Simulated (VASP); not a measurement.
Wanted: the native input for a VASP 6.6.1 run.

| Property | Result |
| --- | --- |
| Task | single point |
| Functional | PBE |
| Dispersion | D3(BJ) |
| Potentials or basis | VASP PAW PBE potentials, release 64 (Ta_pv, O) |
| Cutoff | 520 eV |
| k mesh | 9 × 9 × 1 |
| Occupations | gaussian, width 0.1 eV |
| Spin | collinear spin |
| Starting moments | [0.0, 0.0, 0.0, 2.0] μB |
| Dipole correction | yes |
| Further INCAR settings | ALGO = Normal; EDIFF = 1e-06; NBANDS = 26; NELMDL = -8 |

The structure of TaO3 lies in POSCAR:

```
TaO3
1.0
    3.0283507987      0.0000000000      0.0000000000
   -1.5141753994      2.6226287233      0.0000000000
    0.0000000000      0.0000000000     19.2525760668
Ta O
1 3
Direct
    0.0000000000      0.0000000000      0.2662650450
    0.3333333333      0.6666666667      0.3247656856
    0.6666666667      0.3333333333      0.2077644044
    1.1111111111     -0.1111111111      0.4011191043
```

The input as run:

INCAR

```
ALGO = Normal
DIPOL = 0.5 0.5 0.300
EDIFF = 1E-6
ENCUT = 520
GGA = PE
GGA_COMPAT = False
IDIPOL = 3
ISIF = 2
ISMEAR = 0
ISPIN = 2
IVDW = 12
LASPH = True
LCHARG = True
LDIPOL = True
LELF = True
LMAXMIX = 4
LORBIT = 11
LREAL = False
LVACPOTAV = True
LVHAR = True
LWAVE = False
MAGMOM = 0 0 0 2
NBANDS = 26
NELM = 200
NELMDL = -8
PREC = Accurate
SIGMA = 0.1
```

KPOINTS

```
k-points
0
Gamma
  9 9 1
```

Potentials or basis: VASP PAW PBE potentials, release 64 (Ta_pv, O).

Launch:

```console
$ cat potpaw_PBE.64/Ta_pv/POTCAR potpaw_PBE.64/O/POTCAR > POTCAR
$ mpirun -np 1 vasp_std > vasp.out
```

Results of the run:

```json
{
  "Largest force": "2.920 eV/Å",
  "Net moment": "1.19 μB per cell",
  "Site moments": "Ta -0.25; O +0.05, -0.01, +1.21 μB",
  "Valence electrons inside the program's atomic spheres": "Ta 8.82; O 4.99, 5.04, 4.63",
  "Dispersion energy per atom": "-0.137 eV"
}
```

It took 9.6 min on 1 thread of Oxide Virtual Turin-like Processor, with other jobs on the host, peak memory 0.4 GiB.
